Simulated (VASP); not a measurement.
**CdSiN2: single point with PBE**

Crystal: CdSiN2.

```
CELL_PARAMETERS angstrom
3.03202 0.00000 0.00000
0.00000 3.03202 0.00000
0.00000 0.00000 5.08627
ATOMIC_POSITIONS crystal
Cd 0.00000 0.00000 0.00000
N 0.00000 0.50000 0.31981
N 0.50000 0.00000 0.68019
Si 0.50000 0.50000 0.50000
```

| Property | Result |
| --- | --- |
| Program | VASP 6.6.1 |
| Task | single point |
| Functional | PBE |
| Potentials or basis | VASP PAW PBE potentials, release 64 (Cd, N, Si) |
| Cutoff | 520 eV |
| k mesh | 8 × 8 × 4 |
| Occupations | gaussian, width 0.01 eV |
| Spin | no spin polarisation |
| Dipole correction | no |
| Further INCAR settings | ALGO = Normal; EDIFF = 1e-06; NBANDS = 21 |

```yaml
Pressure: 6.6 GPa
Band_gap_on_the_k_mesh: 1.23 eV (least direct gap 1.26 eV)
```

Forces on the atoms (eV/Å):
```
Cd   0.000  0.000  0.000
N    0.000  0.000  0.002
N    0.000  0.000 -0.002
Si   0.000  0.000  0.000
```

Stress tensor (GPa, compression positive):
```
6.30 0.00 0.00
0.00 6.30 0.00
0.00 0.00 7.14
```

Levels at points of the mesh, in eV from the valence-band top:
```
           k point  band 11  band 12  band 13  band 14  band 15  band 16
(0.00, 0.00, 0.00)    -2.52    -0.03    -0.03     1.23     4.38     6.33
(0.50, 0.00, 0.00)    -3.22    -3.08    -0.11     4.14     5.35     5.43
(0.50, 0.50, 0.00)    -2.48    -2.48    -1.67     2.91     2.91     6.67
(0.00, 0.00, 0.50)    -3.62    -0.47    -0.47     3.73     4.09     4.26
(0.50, 0.00, 0.50)    -1.87    -1.38     0.00     3.28     4.06     6.22
(0.50, 0.50, 0.50)    -3.42    -3.42    -1.83     5.59     5.59     7.60
```

It took 30 s on 1 thread of Intel Xeon 8481C (shared host), peak memory 0.19 GiB.

Caveat: the cell stands under pressure. A k mesh can miss the band edges.
